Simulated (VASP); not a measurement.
# B18N17 (a cell with a defect) in VASP: a series of runs

B18N17 (a cell with a defect) is run at these levels: PBE; tasks: single point.

Everything below comes from runs of VASP 6.6.1. Logs are shortened: lines on timing, memory, paths and dates and some standing lists are left out, and cuts for length are marked.

### Step 1. The cell of the first run

The cell holds a defect, 35 atoms: a = 7.465 Å, b = 7.465 Å, c = 6.495 Å, α = 90.00°, β = 90.00°, γ = 120.00°.

### Step 2. Single point, PBE

File INCAR:

```
ALGO     = Normal         # electronic algorithm
EDIFF    = 1E-6           # SCF threshold, eV
ENCUT    = 520            # plane-wave cutoff, eV
GGA      = PE             # functional
GGA_COMPAT= False        
ISIF     = 2              # what is computed and relaxed
ISMEAR   = -1             # smearing method
LASPH    = True           # aspherical terms in the spheres
LCHARG   = False          # write CHGCAR
LREAL    = Auto         
LWAVE    = False          # write WAVECAR
NBANDS   = 92             # bands
NELECT   = 136.0        
NELM     = 120            # most SCF steps
PREC     = Accurate       # precision mode
SIGMA    = 0.01           # smearing width, eV
```

File KPOINTS:

```
k-points
0
Gamma
  1 1 1
```

File POSCAR:

```
B18N17
1.0
    7.4650312800      0.0000000000      0.0000000000
   -3.7325156400      6.4649067300      0.0000000000
    0.0000000000      0.0000000000      6.4954828800
B N
18 17
Direct
    0.1665681932      0.2501483885      0.2493643706
    0.1692262008      0.0858420737      0.7493937079
    0.1690246244      0.5864551738      0.2493622152
    0.1692231684      0.4173955036      0.7493744638
    0.1690153404      0.9163044801      0.2493703748
    0.1707225633      0.7523658427      0.7493509089
    0.5036942791      0.2550533316      0.2493559032
    0.5026920264      0.0839939419      0.7493863181
    0.5036802108      0.5823875204      0.2493663720
    0.5035593865      0.4187809837      0.7494035609
    0.4993862642      0.9165730068      0.2493611376
    0.5026900187      0.7527056775      0.7493773889
    0.8358642212      0.2500009772      0.2493848464
    0.8375694453      0.0857845323      0.7493934000
    0.8305687819      0.5821593655      0.2494008575
    0.8358920607      0.4189065849      0.7493960172
    0.8358422514      0.9196115657      0.2493632929
    0.8359019976      0.7509925824      0.7494309646
    0.0592132553      0.1966121172      0.7493753875
    0.2832666653      0.1451199591      0.2493614455
    0.0582717755      0.5295582973      0.7493664582
    0.2832576499      0.4718796616      0.2493528241
    0.0582808449      0.8627252075      0.7494087953
    0.2790369594      0.8063898240      0.2493568269
    0.3916775035      0.1961571996      0.7494067939
    0.6143604144      0.1447443929      0.2493729920
    0.3916686540      0.5295205550      0.7493954014
    0.3923285340      0.8631660491      0.7493275080
    0.6143448365      0.8033617834      0.2493748394
    0.7251203937      0.1959864315      0.7494077176
    0.9458344353      0.1397908799      0.2493694510
    0.7249307952      0.5294651792      0.7494027911
    0.9413806249      0.4720668259      0.2493916203
    0.7251218244      0.8631296990      0.7494189562
    0.9413708342      0.8030674249      0.2493883873
```

Potentials or basis: VASP PAW PBE potentials, release 64 (B, N).

Command:

```console
$ cat potpaw_PBE.64/B/POTCAR potpaw_PBE.64/N/POTCAR > POTCAR
$ mpirun -np 1 vasp_gam > vasp.out
```

OUTCAR:

```text
EDIFF = 1E-6
   ENCUT = 520
   GGA = PE
   ISIF = 2
   ISMEAR = -1
   LASPH = True
   LREAL = Auto
   NELECT = 136.0
   NELM = 120
   PREC = Accurate

 ion  position               nearest neighbor table
   1  0.167  0.250  0.249-  31 1.43  20 1.43  22 1.43
   2  0.169  0.086  0.749-  19 1.43  25 1.44  23 1.44
   3  0.169  0.586  0.249-  24 1.42  33 1.47  22 1.48
   4  0.169  0.417  0.749-  19 1.43  27 1.44  21 1.44
   5  0.169  0.916  0.249-  24 1.42  35 1.47  20 1.48
   6  0.171  0.752  0.749-  28 1.43  23 1.44  21 1.44
   7  0.504  0.255  0.249-  20 1.43  26 1.43
   8  0.503  0.084  0.749-  28 1.43  30 1.44  25 1.44
   9  0.504  0.582  0.249-  22 1.43  29 1.43
  10  0.504  0.419  0.749-  32 1.43  25 1.44  27 1.44
  11  0.499  0.917  0.249-  24 1.42  29 1.48  26 1.48
  12  0.503  0.753  0.749-  28 1.43  34 1.44  27 1.44
  13  0.836  0.250  0.249-  31 1.42  26 1.43  33 1.44
  14  0.838  0.086  0.749-  19 1.43  30 1.44  34 1.44
  15  0.831  0.582  0.249-  33 1.43  35 1.43
  16  0.836  0.419  0.749-  32 1.43  21 1.44  30 1.44
  17  0.836  0.920  0.249-  31 1.42  29 1.43  35 1.44
  18  0.836  0.751  0.749-  32 1.43  23 1.44  34 1.44
  19  0.059  0.197  0.749-   2 1.43   4 1.43  14 1.43
  20  0.283  0.145  0.249-   7 1.43   1 1.43   5 1.48
  21  0.058  0.530  0.749-  16 1.44   6 1.44   4 1.44
[... 12 lines left out ...]
  34  0.725  0.863  0.749-  12 1.44  14 1.44  18 1.44
  35  0.941  0.803  0.249-  15 1.43  17 1.44   5 1.47

  LATTYP: Found a hexagonal cell.
 ALAT       =     7.4650312800
 C/A-ratio  =     0.8701213212

  Lattice vectors:

 A1 = (   7.4650312800,   0.0000000000,   0.0000000000)
 A2 = (  -3.7325156400,   6.4649067300,   0.0000000000)
 A3 = (   0.0000000000,   0.0000000000,   6.4954828800)

Analysis of symmetry for initial positions (statically):
=====================================================================
 Subroutine PRICEL returns:
 Original cell was already a primitive cell.

 Routine SETGRP: Setting up the symmetry group for a
 hexagonal supercell.

 Subroutine GETGRP returns: Found  1 space group operations
 (whereof  1 operations were pure point group operations)
 out of a pool of 24 trial point group operations.

The static configuration has the point symmetry C_1 .

Analysis of symmetry for dynamics (positions and initial velocities):
=====================================================================
 Subroutine PRICEL returns:
 Original cell was already a primitive cell.

 Routine SETGRP: Setting up the symmetry group for a
 hexagonal supercell.

 Subroutine GETGRP returns: Found  1 space group operations
 (whereof  1 operations were pure point group operations)
 out of a pool of 24 trial point group operations.

The dynamic configuration has the point symmetry C_1 .

 Subroutine INISYM returns: Found  1 space group operations
 (whereof  1 operations are pure point group operations),
 and found     1 'primitive' translations

----------------------------------------------------------------------------------------

                                     Primitive cell

  volume of cell :     313.4768

  direct lattice vectors                    reciprocal lattice vectors
     7.465031280  0.000000000  0.000000000     0.133957912  0.077340636  0.000000000
    -3.732515640  6.464906730  0.000000000     0.000000000  0.154681273  0.000000000
     0.000000000  0.000000000  6.495482880     0.000000000  0.000000000  0.153953142

  length of vectors
     7.465031280  7.465031281  6.495482880     0.154681273  0.154681273  0.153953142

  position of ions in fractional coordinates (direct lattice)
     0.166568193  0.250148389  0.249364371
     0.169226201  0.085842074  0.749393708
     0.169024624  0.586455174  0.249362215
     0.169223168  0.417395504  0.749374464
     0.169015340  0.916304480  0.249370375
     0.170722563  0.752365843  0.749350909
[... 27 lines left out ...]
     0.725121824  0.863129699  0.749418956
     0.941370834  0.803067425  0.249388387

  ion indices of the primitive-cell ions
   primitive index   ion index
                 1           1
                 2           2
                 3           3
                 4           4
                 5           5
                 6           6
[... 27 lines left out ...]
                34          34
                35          35

----------------------------------------------------------------------------------------

 KPOINTS: k-points

Automatic generation of k-mesh.
 Grid dimensions read from file:
 generate k-points for:    1    1    1

 Generating k-lattice:

  Cartesian coordinates                     Fractional coordinates (reciprocal lattice)
     0.133957912  0.077340636  0.000000000     1.000000000  0.000000000  0.000000000
     0.000000000  0.154681273  0.000000000     0.000000000  1.000000000  0.000000000
     0.000000000  0.000000000  0.153953142     0.000000000  0.000000000  1.000000000

  Length of vectors
     0.154681273  0.154681273  0.153953142

  Shift w.r.t. Gamma in fractional coordinates (k-lattice)
     0.000000000  0.000000000  0.000000000

 Subroutine IBZKPT returns following result:
 ===========================================

 Found      1 irreducible k-points:

 Following reciprocal coordinates:
            Coordinates               Weight
  0.000000  0.000000  0.000000      1.000000
   k-points           NKPTS =      1   k-points in BZ     NKDIM =      1   number of bands    NBANDS=     92
   number of dos      NEDOS =    301   number of ions     NIONS =     35
   total plane-waves  NPLWV = 150528
   dimension x,y,z NGX =    56 NGY =   56 NGZ =   48
   dimension x,y,z NGXF=   112 NGYF=  112 NGZF=   96
   ions per type =              18  17
   NGX,Y,Z   is equivalent  to a cutoff of  12.47, 12.47, 12.29 a.u.
   NGXF,Y,Z  is equivalent  to a cutoff of  24.94, 24.94, 24.57 a.u.
 SYSTEM =  unknown system
   PREC   = accura    normal or accurate (medium, high low for compatibility)
   ISTART =      0    job   : 0-new  1-cont  2-samecut
   ICHARG =      2    charge: 1-file 2-atom 10-const
   ISPIN  =      1    spin polarized calculation?
   LNONCOLLINEAR =      F non collinear calculations
   LSORBIT =      F    spin-orbit coupling
   LASPH  =      T    aspherical Exc in radial PAW
   ENCUT  =  520.0 eV  38.22 Ry    6.18 a.u.  13.88 13.88 12.08*2*pi/ulx,y,z
   NELM   =    120;   NELMIN=  2; NELMDL= -5     # of ELM steps
   EDIFF  = 0.1E-05   stopping-criterion for ELM
   LREAL  =      T    real-space projection
   EDIFFG = 0.1E-04   stopping-criterion for IOM
   NSW    =      0    number of steps for IOM
   IBRION =     -1    ionic relax: 0-MD 1-quasi-New 2-CG
   NFREE  =      0    steps in history (QN), initial steepest desc. (CG)
   ISIF   =      2    stress and relaxation
   ISYM   =      2    0-nonsym 1-usesym 2-fastsym
   POTIM  = 0.5000    time-step for ionic-motion
   TEBEG  =    0.0;   TEEND  =   0.0 temperature during run
   PSTRESS=    0.0 pullay stress
   NELECT =     136.0000    total number of electrons
   NUPDOWN=      -1.0000    fix difference up-down
   EMIN   =  10.00;   EMAX   =-10.00  energy-range for DOS
   EFERMI =   0.00;   METHOD = LEGACY
   ISMEAR =    -1;   SIGMA  =   0.01  broadening in eV -4-tet -1-fermi 0-gaus
   EFERMI_NEDOS =   21; number of points for ismear=-14 and -15
   IALGO  =     38    algorithm
   IMIX   =      4    mixing-type and parameters
     AMIX     =   0.40;   BMIX     =  1.00
     AMIX_MAG =   1.60;   BMIX_MAG =  1.00
  volume/ion in A,a.u.               =       8.96        60.44
  Fermi-wavevector in a.u.,A,eV,Ry     =   1.239327  2.341989 20.897626  1.535932
  Thomas-Fermi vector in A             =   2.373815
   LORBIT       =      0    0 simple, 1 ext, 2 COOP (PROOUT), +10 PAW based schemes
   GGA     = PE    functional components
   LHFCALC =     F    Hartree Fock is set to
   AEXX    =    0.0000 exact exchange contribution
   IVDW    =     0    specifies the selected vdW correction
   LEPSILON=     F    determine dielectric tensor
   LRPA    =     F    only Hartree local field effects (RPA)
 non-spin polarized calculation
  energy-cutoff  :      520.00
  volume of cell :      313.48
 maximum number of plane-waves:      4207
 NGX is ok and might be reduce to    54

 number of electron     136.0000001 magnetization

 Free energy of the ion-electron system (eV)
  ---------------------------------------------------
  ext. energy  EPLUGINS =         0.00000000
  ---------------------------------------------------
  free energy    TOTEN  =      -308.94594837 eV

  energy without entropy =     -308.92976329  energy(sigma->0) =     -308.93785583

 E-fermi :   2.5091     XC(G=0):  -9.9922

 val. band max:        2.4909795216   @ k =   0.0000   0.0000   0.0000
 cond. band min:       2.5273161006   @ k =   0.0000   0.0000   0.0000
 fundamental gap:      0.0363365790
 Fermi energy:         2.5091478111

 k-point     1 :       0.0000    0.0000    0.0000
  band No.  band energies     occupation
      1     -15.5161      2.00000
      2     -15.1807      2.00000
      3     -13.7617      2.00000
      4     -13.7587      2.00000
      5     -13.6597      2.00000
      6     -13.6523      2.00000
[... 72 lines left out ...]
     79       9.0089      0.00000
     80       9.1072      0.00000
 [bands above 80 left out]

------------------------ aborting loop because EDIFF is reached ----------------------------------------

  FORCE on cell =-STRESS in cart. coord.  units (eV):
  Direction    XX          YY          ZZ          XY          YZ          ZX
  --------------------------------------------------------------------------------------
  -------------------------------------------------------------------------------------
  Total      -12.2877192    -11.7447611    -12.1008903     -0.4711274      0.0001826     -0.0008314
  in kB      -62.8024409    -60.0273858    -61.8475598     -2.4079288      0.0009333     -0.0042495
  external PRESSURE =     -61.5591288 kB  Pullay stress =       0.0000000 kB

 VOLUME and BASIS-vectors are now :
 -----------------------------------------------------------------------------
  energy-cutoff  :      520.00
  volume of cell :      313.48
      direct lattice vectors                 reciprocal lattice vectors
     7.465031280  0.000000000  0.000000000     0.133957912  0.077340636  0.000000000
    -3.732515640  6.464906730  0.000000000     0.000000000  0.154681273  0.000000000
     0.000000000  0.000000000  6.495482880     0.000000000  0.000000000  0.153953142

 POSITION                                       TOTAL-FORCE (eV/Angst)
 -----------------------------------------------------------------------------------
      0.30975      1.61719      1.61974        -0.007682     -0.002973     -0.000169
      0.94287      0.55496      4.86767        -0.010054      0.005371      0.000078
     -0.92718      3.79138      1.61973        -0.001157     -0.003281      0.000535
     -0.29468      2.69842      4.86755         0.000690     -0.013279      0.000400
     -2.15842      5.92382      1.61978        -0.002102      0.000609     -0.000145
     -1.53377      4.86397      4.86740         0.008441      0.005651      0.001427
[... 27 lines left out ...]
      2.19141      5.58005      4.86784        -0.001887     -0.000079      0.000036
      4.02990      5.19176      1.61990        -0.002378      0.003356     -0.000511
 -----------------------------------------------------------------------------------
    total drift:                               -0.001511     -0.001391     -0.000265

  FREE ENERGIE OF THE ION-ELECTRON SYSTEM (eV)
  ---------------------------------------------------
  free  energy   TOTEN  =      -308.9459483736 eV

  energy  without entropy=     -308.9297632869  energy(sigma->0) =     -308.93785583
```

Wall time 2.1 min (1 thread of Intel Xeon 8481C, shared host); peak memory 0.35 GiB.

What came out:

```yaml
Free_energy: -308.9459 eV
Largest_force: 0.025 eV/Å
```

Forces in eV/Å, atoms in the order of the input:
```
B   -0.008 -0.003  0.000
B   -0.010  0.005  0.000
B   -0.001 -0.003  0.001
B    0.001 -0.013  0.000
B   -0.002  0.001  0.000
B    0.008  0.006  0.001
B   -0.001  0.025  0.001
B    0.000 -0.012 -0.001
B    0.023 -0.011  0.001
B    0.007  0.005  0.000
B    0.002 -0.001  0.000
B   -0.007  0.003  0.000
B    0.002 -0.005 -0.001
B    0.009  0.005  0.000
B   -0.022 -0.010 -0.001
B   -0.007  0.006  0.000
B    0.001  0.004  0.001
B    0.001 -0.010 -0.001
N    0.001  0.000  0.000
N   -0.002  0.004  0.000
N   -0.002  0.002  0.000
N    0.004 -0.003  0.001
N    0.000 -0.002 -0.001
N   -0.001 -0.001  0.000
N   -0.002  0.001  0.000
N    0.006  0.003 -0.001
N    0.002 -0.001 -0.001
N    0.000  0.002  0.001
N    0.006  0.003  0.000
N   -0.003  0.000  0.000
N   -0.002 -0.001  0.000
N   -0.001  0.000  0.001
N    0.002 -0.004  0.000
N   -0.002  0.000  0.000
N   -0.002  0.003 -0.001
```

Levels at points of the mesh, in eV from the Fermi level:
```csv
k point,band 64,band 65,band 66,band 67,band 68,band 69,band 70,band 71,band 72,band 73
"(0.00, 0.00, 0.00)",-1.38,-1.37,-1.13,-0.73,-0.02,0.02,3.60,4.34,4.43,4.76
```

Caveat: the k points lie up to 0.97 Å⁻¹ apart, too coarse for converged energies, forces and pressures; the cell carries a net charge on a neutralising background, which shifts energy and pressure; the cell is charged against a uniform background, so pressure and absolute levels hang on convention.

### Step 3. Single point, PBE

File INCAR:

```
SYSTEM = B18N17
PREC = Accurate
ENCUT = 520
EDIFF = 1E-6
ISMEAR = -1
SIGMA = 0.01
LREAL = Auto
LASPH = .TRUE.
NELM = 120
ALGO = Normal
ISIF = 2
LWAVE = .FALSE.
LCHARG = .FALSE.
GGA = PE
NBANDS = 92
NELECT = 136.0
GGA_COMPAT = .FALSE.
```

File KPOINTS:

```
Automatic mesh
0
G
  1 1 1
  0 0 0
```

File POSCAR:

```
B18N17
1.0
    7.4650312800      0.0000000000      0.0000000000
   -3.7325156400      6.4649067300      0.0000000000
    0.0000000000      0.0000000000      6.4954828800
B N
18 17
Direct
    0.1704433153      0.0949045401      0.2530889590
    0.1682074805      0.2491681732      0.7527626645
    0.1706277215      0.4269193842      0.2532048857
    0.1624150404      0.5810023496      0.7528384095
    0.1686789136      0.7599470812      0.2530677134
    0.1623605624      0.9113568449      0.7525589845
    0.5036416965      0.0928684705      0.2530607855
    0.4945745603      0.2486241592      0.7527297185
    0.5029109919      0.4268524072      0.2531011213
    0.4945113341      0.5759294226      0.7527258697
    0.5037114724      0.7617409200      0.2533369775
    0.4989460309      0.9145225518      0.7526253383
    0.8355149767      0.0934652309      0.2534476698
    0.8293772813      0.2445772331      0.7528319434
    0.8372802376      0.4285769487      0.2531413030
    0.8317176623      0.5808383874      0.7526903065
    0.8371878569      0.7600374151      0.2532978734
    0.8293660661      0.9147363213      0.7527038544
    0.0570043352      0.3589935782      0.7530547136
    0.2811629755     -0.0173860204      0.2529193026
    0.0524575667      0.6911816654      0.7526813772
    0.2815328716      0.3163259867      0.2529193026
    0.0570516637      1.0281608502      0.7526519722
    0.2812054496      0.6498010220      0.2531228286
    0.6147556114      0.3160693704      0.2529457825
    0.6140463159     -0.0174799119      0.2533771592
    0.3839694562      0.6863805133      0.7527294106
    0.3839102515      1.0277170696      0.7525188027
    0.6147275516      0.6495229050      0.2533297417
    0.7149806334      0.3590888619      0.7527515799
    0.9480415537     -0.0169041882      0.2534071801
    0.7150167069      0.6859087355      0.7526995437
    0.9481818726      0.3162532865      0.2533432895
    0.7192886613      1.0246020982      0.7526427350
    0.9471206741      0.6492370540      0.2531209812
```

Potentials or basis: VASP PAW PBE potentials, release 64 (B, N).

Command:

```console
$ cat potpaw_PBE.64/B/POTCAR potpaw_PBE.64/N/POTCAR > POTCAR
$ mpirun -np 1 vasp_gam > vasp.out
```

Wall time 3.2 min (1 thread of Intel Xeon 8481C, shared host); peak memory 0.35 GiB.

Results (log left out):

| Property | Result |
| --- | --- |
| Free energy | -308.9432 eV |
| Largest force | 0.044 eV/Å |

Forces in eV/Å, atoms in the order of the input:
```
B    0.037 -0.017 -0.006
B    0.000  0.005  0.008
B   -0.012 -0.028 -0.007
B   -0.001  0.018  0.001
B   -0.027  0.017 -0.004
B   -0.001  0.017  0.005
B    0.012 -0.006 -0.002
B   -0.025  0.017 -0.003
B   -0.020  0.018 -0.009
B   -0.002 -0.015  0.002
B    0.022  0.011 -0.007
B   -0.001  0.001  0.001
B    0.014 -0.009 -0.004
B   -0.016 -0.007  0.000
B    0.023 -0.023 -0.001
B   -0.001  0.007  0.006
B    0.017 -0.040 -0.002
B   -0.021  0.009  0.000
N    0.011  0.014 -0.008
N   -0.002 -0.006  0.004
N   -0.008  0.003  0.000
N   -0.004 -0.001  0.008
N    0.021 -0.015 -0.001
N    0.023 -0.018  0.004
N   -0.014  0.009  0.005
N   -0.025  0.004 -0.002
N   -0.005 -0.015  0.000
N    0.008 -0.005  0.005
N   -0.014  0.006  0.000
N    0.011  0.012  0.004
N   -0.012  0.007 -0.002
N    0.013  0.000  0.000
N   -0.013  0.011 -0.001
N    0.010  0.009  0.007
N    0.001  0.012 -0.001
```

Levels at points of the mesh, in eV from the Fermi level:
| k point | band 65 | band 66 | band 67 | band 68 | band 69 | band 70 | band 71 | band 72 |
| --- | --- | --- | --- | --- | --- | --- | --- | --- |
| (0.00, 0.00, 0.00) | -1.38 | -1.16 | -0.78 | -0.02 | 0.02 | 3.58 | 4.28 | 4.36 |

Caveat: the k points lie up to 0.97 Å⁻¹ apart, too coarse for converged energies, forces and pressures; the cell carries a net charge on a neutralising background, which shifts energy and pressure; the cell is charged against a uniform background, so pressure and absolute levels hang on convention.

(Part 1 of 2 ends here.)
